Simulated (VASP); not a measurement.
Input of a VASP 6.6.1 run:

The input INCAR:

```
SYSTEM = Al6N
ALGO     = Normal         ! electronic algorithm
DIPOL    = 0.5 0.5 0.293
EDIFF    = 1E-7           ! SCF threshold, eV
ENCUT    = 520            ! plane-wave cutoff, eV
GGA      = PE             ! functional
IDIPOL   = 3            
ISIF     = 2              ! what is computed and relaxed
ISMEAR   = 0              ! smearing method
LASPH    = .True.         ! aspherical terms in the spheres
LCHARG   = .False.        ! write CHGCAR
LDIPOL   = .True.       
LREAL    = .False.        ! projectors in reciprocal space
LWAVE    = .False.        ! write WAVECAR
NBANDS   = 36             ! bands
NELM     = 100            ! most SCF steps
PREC     = Accurate       ! precision mode
SIGMA    = 0.1            ! smearing width, eV
```

KPOINTS

```
k-points
0
Gamma
  5 5 1
  0 0 0
```

Contents of POSCAR:

```
Al6N
1.0
    5.7143028096      0.0000000000      0.0000000000
    0.0000000000      5.7143028096      0.0000000000
    0.0000000000      0.0000000000     22.1750227687
Al N
12 2
Direct
    0.2500000000      0.2500000000      0.1803831293
    0.2500000000      0.7500000000      0.1803831293
    0.7500000000      0.2500000000      0.1803831293
    0.7500000000      0.7500000000      0.1803831293
    0.0000000000      0.0000000000      0.2744094920
    0.0000000000      0.5000000000      0.2744094920
    0.5000000000      0.0000000000      0.2744094920
    0.5000000000      0.5000000000      0.2744094920
    0.2500000000      0.2500000000      0.3686590473
    0.2500000000      0.7500000000      0.3686590473
    0.7500000000      0.2500000000      0.3686590473
    0.7500000000      0.7500000000      0.3686590473
    0.4037502879      0.5000000000      0.4047356732
    0.5962497121      0.5000000000      0.4047356732
```

Potentials or basis: VASP PAW PBE potentials, release 64 (Al, N).

Launch:

```bash
$ cat potpaw_PBE.64/Al/POTCAR potpaw_PBE.64/N/POTCAR > POTCAR
$ mpirun -np 1 vasp_std > vasp.out
```

Q: Estimate the band gap on the k mesh.

A: Zero (bands 23 and 24 overlap by 0.58 eV).

Q: Predict the largest force.

A: 20.907 eV/Å.

Forces on the atoms (eV/Å):
```
Al    0.030  -0.001   0.026
Al    0.030   0.001   0.026
Al   -0.030  -0.001   0.026
Al   -0.030   0.001   0.026
Al    0.000   0.000  -0.098
Al    0.000   0.000   0.031
Al    0.000   0.000   0.281
Al    0.000   0.000  -0.585
Al   -1.742  -1.676  -0.702
Al   -1.742   1.676  -0.702
Al    1.742  -1.676  -0.702
Al    1.742   1.676  -0.702
N   -20.850   0.000   1.539
N    20.850   0.000   1.539
```

Caveat: the standard files for N, O and F lose accuracy on very short bonds.

Cost: the PBE single point behind this (14 atoms in its input) took 8.9 min on one MPI rank of Intel Xeon Platinum 8259CL (Skylake/Cascade Lake). The host was shared, so the time is rough.
